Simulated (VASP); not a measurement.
## ZnSn2N2: relaxation of cell and atoms with r2SCAN+D4

ZnSn2N2:

```
CELL_PARAMETERS angstrom
3.35233 0.00000 0.00000
0.00000 3.35233 0.00000
0.00000 0.00000 8.06421
ATOMIC_POSITIONS crystal
Zn 0.00000 0.00000 0.00000
Sn 0.50000 0.50000 0.69417
Sn 0.50000 0.50000 0.30583
N 0.50000 0.00000 0.14581
N 0.00000 0.50000 0.85419
```

- Program: VASP 6.6.1
- Task: relaxation of cell and atoms
- Functional: r2SCAN
- Dispersion: D4
- Potentials or basis: VASP PAW PBE potentials, release 64 (Zn, Sn_d, N)
- Cutoff: 600 eV
- k mesh: 7 × 7 × 3
- Occupations: fermi-dirac, width 0.05 eV
- Spin: no spin polarisation
- Dipole correction: no
- Further INCAR settings: ALGO = Normal; EDIFF = 1e-07; IBRION = 2; EDIFFG = -0.05; NSW = 80; ISIF = 3

```yaml
Relaxed_volume: 17.27 Å³/atom
Relaxed_cell: a = 3.301 Å, b = 3.301 Å, c = 7.920 Å, α = 90.00°, β = 90.00°, γ = 90.00°
Space_group_after_relaxing_to_0.1_Å: P-4m2 (No. 115)
Energy_gained_by_relaxing: 12.0 meV/atom
Ionic_steps: 7
Pressure_after_relaxing: -0.1 GPa
Largest_force_after_relaxing: 0.021 eV/Å
Band_gap_on_the_k_mesh: zero (bands 25 and 26 overlap by 1.44 eV)
Dispersion_energy_per_atom: -0.114 eV
```

Forces in eV/Å, atoms in the order of the input:
```
Zn   0.000  0.000  0.000
Sn   0.000  0.000  0.018
Sn   0.000  0.000 -0.018
N    0.000  0.000  0.021
N    0.000  0.000 -0.021
```

Step by step:
```
step  energy change (eV)  largest force (eV/Å)  pressure (GPa)  volume (Å³)
   1              0.0000                0.3439           -4.40        90.63
   2             -0.0114                0.8304            4.04        84.26
   3             -0.0537                0.2495           -0.24        87.14
   4             -0.0583                0.0676           -0.02        86.56
   5             -0.0583                0.0757            0.00        86.51
   6             -0.0590                0.0619           -0.04        86.47
   7             -0.0599                0.0210           -0.15        86.33
```

Final structure:
```cif
data_structure
_symmetry_space_group_name_H-M 'P 1'
_symmetry_Int_Tables_number 1
_cell_length_a 3.3014
_cell_length_b 3.3014
_cell_length_c 7.9203
_cell_angle_alpha 90.000
_cell_angle_beta 90.000
_cell_angle_gamma 90.000
_cell_volume 86.33
loop_
_atom_site_label
_atom_site_type_symbol
_atom_site_fract_x
_atom_site_fract_y
_atom_site_fract_z
_atom_site_occupancy
Zn1 Zn 0.00000 0.00000 0.00000 1
Sn1 Sn 0.50000 0.50000 0.69223 1
Sn2 Sn 0.50000 0.50000 0.30777 1
N1 N 0.50000 0.00000 0.14670 1
N2 N 0.00000 0.50000 0.85330 1
```

Levels at points of the mesh, in eV from the Fermi level:
| k point | band 21 | band 22 | band 23 | band 24 | band 25 | band 26 | band 27 | band 28 | band 29 | band 30 |
| --- | --- | --- | --- | --- | --- | --- | --- | --- | --- | --- |
| (0.00, 0.00, 0.00) | -2.96 | -2.96 | -1.25 | -1.25 | 0.38 | 1.01 | 3.65 | 5.96 | 5.96 | 6.99 |

Wall time 13 min on 1 thread of Intel(R) Xeon(R) Platinum 8488C (Sapphire Rapids) (shared host), peak memory 0.26 GiB.

Caveat: the PAW data sets were made with another functional, which shifts forces and pressure a little; spin-orbit coupling is left out, which moves the levels of the heavy elements; the relaxation stopped at a loose force limit of 0.05 eV/Å, so its end isn't a converged minimum.
